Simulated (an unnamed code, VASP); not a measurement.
**Two plane-wave programs on HfH8**

INCAR

```
SYSTEM = HfH8
PREC = Accurate
ENCUT = 500
EDIFF = 1E-7
ISMEAR = 0
SIGMA = 0.1
LREAL = .FALSE.
LASPH = .TRUE.
NELM = 120
ALGO = Normal
ISIF = 3
LWAVE = .FALSE.
LCHARG = .FALSE.
GGA = PE
IBRION = 2
NSW = 90
EDIFFG = -0.04
GGA_COMPAT = .FALSE.
NELMIN = 4
```

The input KPOINTS:

```
Automatic mesh
0
G
  6 6 4
  0 0 0
```

File POSCAR:

```
HfH8
1.0
    3.7665371500      0.0000000000      0.0000000000
   -1.8832685800      3.2619168600      0.0000000000
    0.0000000000      0.0000000000      5.6556795000
Hf H
1 8
Direct
    0.0000000000      0.0000000000      0.5000000000
    0.5173141200      0.6693063600      0.0000000000
    0.3306936400      0.8480077600      0.0000000000
    0.1519922400      0.4826858800      0.0000000000
    0.6693063600      0.5173141200      0.0000000000
    0.8480077600      0.3306936400      0.0000000000
    0.4826858800      0.1519922400      0.0000000000
    0.3333333300      0.6666666700      0.5000000000
    0.6666666700      0.3333333300      0.5000000000
```

Input for the unnamed code:

```yaml
crystal:
  lattice:
    - [3.76653715, 0.0, 0.0]
    - [-1.88326858, 3.26191686, 0.0]
    - [0.0, 0.0, 5.6556795]
  atoms:
    - { symbol: Hf, position: [0.0, 0.0, 0.5] }
    - { symbol: H, position: [0.51731412, 0.66930636, 0.0] }
    - { symbol: H, position: [0.33069364, 0.84800776, 0.0] }
    - { symbol: H, position: [0.15199224, 0.48268588, 0.0] }
    - { symbol: H, position: [0.66930636, 0.51731412, 0.0] }
    - { symbol: H, position: [0.84800776, 0.33069364, 0.0] }
    - { symbol: H, position: [0.48268588, 0.15199224, 0.0] }
    - { symbol: H, position: [0.33333333, 0.66666667, 0.5] }
    - { symbol: H, position: [0.66666667, 0.33333333, 0.5] }
basis:
  ecutwfc: 420
kpoints:
  mp_grid: { grid: [6, 6, 4] }
hamiltonian:
  xc: pbe
scf:
  occupations: { method: gaussian, width: 0.1 }
  lower_state_search: "off"
output:
  forces: true
  stress: true
  eigenvalues: true
relax:
  adjacent_minimum: "off"
  f_tol: 0.04
  max_steps: 70
  cell: { stress_tol: 0.4 }
```

Alike in both runs: task relaxation of cell and atoms; functional PBE; k mesh 6 × 6 × 4; occupations gaussian, width 0.1 eV; no spin polarisation.

|  | VASP | unnamed code |
| --- | --- | --- |
| version | VASP 6.6.1 | unnamed code |
| potentials or method | VASP PAW PBE potentials, release 64 (Hf_pv, H) | scalar-relativistic, plane waves, PAW |
| plane-wave cutoff (eV) | 500 | 420 |
| valence electrons in the cell | 18 | 34 |

|  | VASP | unnamed code | unnamed code less VASP |
| --- | --- | --- | --- |
| gap on the k mesh at the Fermi level, each at its own relaxed structure (eV) | none | none | - |
| relaxed volume (Å³/atom) | 7.18 | 7.18 | -0.005 |
| relaxed length of the cell vector where the two differ most in proportion (Å) | 5.769 | 5.765 | -0.0041 |

A gap of «none» marks a metal or a gap that the smearing closes. VASP's potentials hold 18 valence electrons a cell and the unnamed code's 34, so a difference there can come from the potentials and not from the codes.

Neither program's run includes spin-orbit coupling.

Time and hardware:

- unnamed code: 31 s of wall time on 1 thread of an Intel Xeon at 2.7 GHz, started by `dft run input.yaml --threads 1 --pin off --max-ram 2560MiB --backend cpu --events-out ev --progress --plain --runs-dir out`.

Each run was timed once on a host shared with other jobs, which can slow it. The unnamed code's time covers its whole relaxation, of 10 steps. The unnamed code was a development build.
